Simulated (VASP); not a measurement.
# Cu in VASP: single point with PBE

Aim: the single point of Cu with PBE.

All numbers are computed with VASP 6.6.1; they aren't measurements. Logs are shortened: lines on timing, memory, paths and dates and some standing lists are left out, and cuts for length are marked.

## (1) The cell of the first run

The cell holds a sublattice, 1 atom: a = 6.461 Å, b = 6.461 Å, c = 7.900 Å, α = 114.14°, β = 114.14°, γ = 90.00°.

## (2) Single point, PBE, collinear spin

File INCAR:

```
PREC     = Accurate       # precision mode
ENCUT    = 520            # plane-wave cutoff, eV
EDIFF    = 1E-6           # SCF threshold, eV
ISMEAR   = 0              # smearing method
SIGMA    = 0.1            # smearing width, eV
LREAL    = False          # projectors in reciprocal space
LASPH    = True           # aspherical terms in the spheres
NELM     = 200            # most SCF steps
ALGO     = Normal         # electronic algorithm
ISIF     = 2              # what is computed and relaxed
LWAVE    = False          # write WAVECAR
LCHARG   = False          # write CHGCAR
ISPIN    = 2              # spin polarisation
MAGMOM   = 1              # initial moments
LORBIT   = 11             # projections on sites
LMAXMIX  = 4              # l up to which the mixer works
GGA      = PE             # functional
NBANDS   = 16             # bands
GGA_COMPAT= False
```

File KPOINTS:

```
Automatic mesh
0
Gamma
  6 6 6
```

File POSCAR:

```
Cu
1.0
    6.4613540000      0.0000000000      0.0000000000
    0.0000000000      6.4613540000      0.0000000000
   -3.2306770000     -3.2306770000      6.4444840000
Cu
1
Direct
    0.0000000000      0.0000000000      0.0000000000
```

Potentials or basis: VASP PAW PBE potentials, release 64 (Cu).

Run with:

```console
> cat potpaw_PBE.64/Cu/POTCAR > POTCAR
> mpirun -np 1 vasp_std > vasp.out
```

OUTCAR:

```text
PREC = Accurate
   ENCUT = 520
   EDIFF = 1E-6
   ISMEAR = 0
   LREAL = False
   LASPH = True
   NELM = 200
   ISIF = 2
   ISPIN = 2
   LORBIT = 11
   GGA = PE

 ion  position               nearest neighbor table
   1  0.000  0.000  0.000-

  LATTYP: Found a body centered tetragonal cell.
 ALAT       =     6.4613540000
 C/A-ratio  =     1.9947781843

  Lattice vectors:

 A1 = (   3.2306770000,  -3.2306770000,  -6.4444840000)
 A2 = (  -3.2306770000,   3.2306770000,  -6.4444840000)
 A3 = (   3.2306770000,   3.2306770000,   6.4444840000)

Analysis of symmetry for initial positions (statically):
=====================================================================
 Subroutine PRICEL returns:
 Original cell was already a primitive cell.

 Routine SETGRP: Setting up the symmetry group for a
 body centered tetragonal supercell.

 Subroutine GETGRP returns: Found 16 space group operations
 (whereof 16 operations were pure point group operations)
 out of a pool of 16 trial point group operations.

The static configuration has the point symmetry D_4h.

Analysis of symmetry for dynamics (positions and initial velocities):
=====================================================================
 Subroutine PRICEL returns:
 Original cell was already a primitive cell.

 Routine SETGRP: Setting up the symmetry group for a
 body centered tetragonal supercell.

 Subroutine GETGRP returns: Found 16 space group operations
 (whereof 16 operations were pure point group operations)
 out of a pool of 16 trial point group operations.

The dynamic configuration has the point symmetry D_4h.

Analysis of structural, dynamic, and magnetic symmetry:
=====================================================================
 Subroutine PRICEL returns:
 Original cell was already a primitive cell.

 Routine SETGRP: Setting up the symmetry group for a
 body centered tetragonal supercell.

 Subroutine GETGRP returns: Found 16 space group operations
 (whereof 16 operations were pure point group operations)
 out of a pool of 16 trial point group operations.

The overall configuration has the point symmetry D_4h.

 Subroutine INISYM returns: Found 16 space group operations
 (whereof 16 operations are pure point group operations),
 and found     1 'primitive' translations

----------------------------------------------------------------------------------------

                                     Primitive cell

  volume of cell :     269.0514

  direct lattice vectors                    reciprocal lattice vectors
     6.461354000  0.000000000  0.000000000     0.154766323  0.000000000  0.077585731
     0.000000000  6.461354000  0.000000000     0.000000000  0.154766323  0.077585731
    -3.230677000 -3.230677000  6.444484000     0.000000000  0.000000000  0.155171461

  length of vectors
     6.461354000  6.461354000  7.899741881     0.173124696  0.173124696  0.155171461

  position of ions in fractional coordinates (direct lattice)
     0.000000000  0.000000000  0.000000000

  ion indices of the primitive-cell ions
   primitive index   ion index
                 1           1

----------------------------------------------------------------------------------------

 KPOINTS: Automatic mesh

Automatic generation of k-mesh.
 Grid dimensions read from file:
 generate k-points for:    6    6    6

 Generating k-lattice:

  Cartesian coordinates                     Fractional coordinates (reciprocal lattice)
     0.025794387  0.000000000  0.012930955     0.166666667  0.000000000 -0.000000000
     0.000000000  0.025794387  0.012930955     0.000000000  0.166666667 -0.000000000
     0.000000000  0.000000000  0.025861910     0.000000000  0.000000000  0.166666667

  Length of vectors
     0.028854116  0.028854116  0.025861910

  Shift w.r.t. Gamma in fractional coordinates (k-lattice)
     0.000000000  0.000000000  0.000000000

 Subroutine IBZKPT returns following result:
 ===========================================

 Found     30 irreducible k-points:

 Following reciprocal coordinates:
            Coordinates               Weight
  0.000000  0.000000  0.000000      1.000000
  0.166667  0.000000  0.000000      8.000000
  0.333333  0.000000  0.000000      8.000000
  0.500000  0.000000  0.000000      4.000000
  0.166667  0.166667  0.000000      8.000000
  0.333333  0.166667  0.000000     16.000000
[... 16 lines left out ...]
 -0.333333  0.333333  0.166667      8.000000
  0.500000  0.500000  0.166667      4.000000
 [... further k-points ...]
   k-points           NKPTS =     30   k-points in BZ     NKDIM =     30   number of bands    NBANDS=     16
   number of dos      NEDOS =    301   number of ions     NIONS =      1
   total plane-waves  NPLWV = 138240
   dimension x,y,z NGX =    48 NGY =   48 NGZ =   60
   dimension x,y,z NGXF=    96 NGYF=   96 NGZF=  120
   ions per type =               1
   NGX,Y,Z   is equivalent  to a cutoff of  12.35, 12.35, 12.63 a.u.
   NGXF,Y,Z  is equivalent  to a cutoff of  24.70, 24.70, 25.25 a.u.
 SYSTEM =  unknown system
   PREC   = accura    normal or accurate (medium, high low for compatibility)
   ISTART =      0    job   : 0-new  1-cont  2-samecut
   ICHARG =      2    charge: 1-file 2-atom 10-const
   ISPIN  =      2    spin polarized calculation?
   LNONCOLLINEAR =      F non collinear calculations
   LSORBIT =      F    spin-orbit coupling
   LASPH  =      T    aspherical Exc in radial PAW
   ENCUT  =  520.0 eV  38.22 Ry    6.18 a.u.  12.01 12.01 14.69*2*pi/ulx,y,z
   NELM   =    200;   NELMIN=  2; NELMDL= -5     # of ELM steps
   EDIFF  = 0.1E-05   stopping-criterion for ELM
   LREAL  =      F    real-space projection
   EDIFFG = 0.1E-04   stopping-criterion for IOM
   NSW    =      0    number of steps for IOM
   IBRION =     -1    ionic relax: 0-MD 1-quasi-New 2-CG
   NFREE  =      0    steps in history (QN), initial steepest desc. (CG)
   ISIF   =      2    stress and relaxation
   ISYM   =      2    0-nonsym 1-usesym 2-fastsym
   POTIM  = 0.5000    time-step for ionic-motion
   TEBEG  =    0.0;   TEEND  =   0.0 temperature during run
   PSTRESS=    0.0 pullay stress
   NELECT =      11.0000    total number of electrons
   NUPDOWN=      -1.0000    fix difference up-down
   EMIN   =  10.00;   EMAX   =-10.00  energy-range for DOS
   EFERMI =   0.00;   METHOD = LEGACY
   ISMEAR =     0;   SIGMA  =   0.10  broadening in eV -4-tet -1-fermi 0-gaus
   EFERMI_NEDOS =   21; number of points for ismear=-14 and -15
   IALGO  =     38    algorithm
   IMIX   =      4    mixing-type and parameters
     AMIX     =   0.40;   BMIX     =  1.00
     AMIX_MAG =   1.60;   BMIX_MAG =  1.00
  volume/ion in A,a.u.               =     269.05      1815.65
  Fermi-wavevector in a.u.,A,eV,Ry     =   0.563976  1.065760  4.327591  0.318069
  Thomas-Fermi vector in A             =   1.601342
   LORBIT       =     11    0 simple, 1 ext, 2 COOP (PROOUT), +10 PAW based schemes
   GGA     = PE    functional components
   LHFCALC =     F    Hartree Fock is set to
   AEXX    =    0.0000 exact exchange contribution
   IVDW    =     0    specifies the selected vdW correction
   LEPSILON=     F    determine dielectric tensor
   LRPA    =     F    only Hartree local field effects (RPA)
 spin polarized calculation
 Gauss-broadening in eV      SIGMA  =   0.10
  energy-cutoff  :      520.00
  volume of cell :      269.05
 maximum number of plane-waves:      7263
   NGX = 25   NGY = 25   NGZ = 29

 number of electron      10.9999990 magnetization       1.0000003

 Free energy of the ion-electron system (eV)
  ---------------------------------------------------
  ext. energy  EPLUGINS =         0.00000000
  ---------------------------------------------------
  free energy    TOTEN  =        -0.24657176 eV

  energy without entropy =       -0.24657166  energy(sigma->0) =       -0.24657171

 E-fermi :  -3.9290     XC(G=0):  -2.1917

 val. band max:       -4.3097974311   @ k =   0.5000   0.5000   0.0000
 cond. band min:      -3.6290541981   @ k =   0.0000   0.0000   0.0000
 fundamental gap:      0.6807432330
 Fermi energy:        -3.9290152810

 spin component 1

 k-point     1 :       0.0000    0.0000    0.0000
  band No.  band energies     occupation
      1      -4.5510      1.00000
      2      -4.4854      1.00000
      3      -4.4816      1.00000
      4      -4.4796      1.00000
      5      -4.4796      1.00000
      6      -4.4780      1.00000
[... 8 lines left out ...]
     15       3.3038      0.00000
     16       3.5716      0.00000
[... 419 lines left out ...]
 k-point    24 :       0.5000    0.5000    0.1667
  band No.  band energies     occupation
      1      -4.4828      1.00000
      2      -4.4817      1.00000
      3      -4.4808      1.00000
      4      -4.4793      1.00000
      5      -4.4754      1.00000
      6      -4.3307      1.00000
[... 8 lines left out ...]
     15       4.4733      0.00000
     16       4.9584      0.00000

 [... further k-points ...]

 spin component 2

 k-point     1 :       0.0000    0.0000    0.0000
  band No.  band energies     occupation
      1      -4.3172      1.00000
      2      -4.3150      1.00000
      3      -4.3130      1.00000
      4      -4.3130      1.00000
      5      -4.3121      1.00000
      6      -3.6291      0.00001
[... 8 lines left out ...]
     15       3.8625      0.00000
     16       4.1304      0.00000
[... 419 lines left out ...]
 k-point    24 :       0.5000    0.5000    0.1667
  band No.  band energies     occupation
      1      -4.3154      1.00000
      2      -4.3145      1.00000
      3      -4.3139      1.00000
      4      -4.3121      1.00000
      5      -4.3098      1.00000
      6      -3.3821      0.00000
[... 8 lines left out ...]
     15       5.1978      0.00000
     16       5.7120      0.00000

 [... further k-points ...]

------------------------ aborting loop because EDIFF is reached ----------------------------------------

  FORCE on cell =-STRESS in cart. coord.  units (eV):
  Direction    XX          YY          ZZ          XY          YZ          ZX
  --------------------------------------------------------------------------------------
  -------------------------------------------------------------------------------------
  Total       -0.0176614     -0.0176614     -0.0130623      0.0000000      0.0000000      0.0000000
  in kB       -0.1051722     -0.1051722     -0.0777847      0.0000000      0.0000000      0.0000000
  external PRESSURE =      -0.0960430 kB  Pullay stress =       0.0000000 kB

 VOLUME and BASIS-vectors are now :
 -----------------------------------------------------------------------------
  energy-cutoff  :      520.00
  volume of cell :      269.05
      direct lattice vectors                 reciprocal lattice vectors
     6.461354000  0.000000000  0.000000000     0.154766323  0.000000000  0.077585731
     0.000000000  6.461354000  0.000000000     0.000000000  0.154766323  0.077585731
    -3.230677000 -3.230677000  6.444484000     0.000000000  0.000000000  0.155171461

 POSITION                                       TOTAL-FORCE (eV/Angst)
 -----------------------------------------------------------------------------------
      0.00000      0.00000      0.00000        -0.000000     -0.000000      0.000000
 -----------------------------------------------------------------------------------
    total drift:                               -0.000000     -0.000000      0.000000

  FREE ENERGIE OF THE ION-ELECTRON SYSTEM (eV)
  ---------------------------------------------------
  free  energy   TOTEN  =        -0.2465717560 eV

  energy  without entropy=       -0.2465716566  energy(sigma->0) =       -0.24657171

 total charge

# of ion       s       p       d       tot
------------------------------------------
    1        0.348   0.000   9.430   9.778

 magnetization (x)

# of ion       s       p       d       tot
------------------------------------------
    1        0.348   0.000  -0.039   0.309
```

Wall time 4.8 min (1 thread of Oxide Virtual Turin-like, shared host); peak memory 0.53 GiB.

What came out:

- Free energy: -0.2466 eV
- Pressure: 0.0 GPa
- Band gap on the k mesh: 0.68 eV
- Net moment: 1.00 μB per cell
- Site moments: Cu +0.31 μB
- Valence electrons inside the program's atomic spheres: Cu 9.78
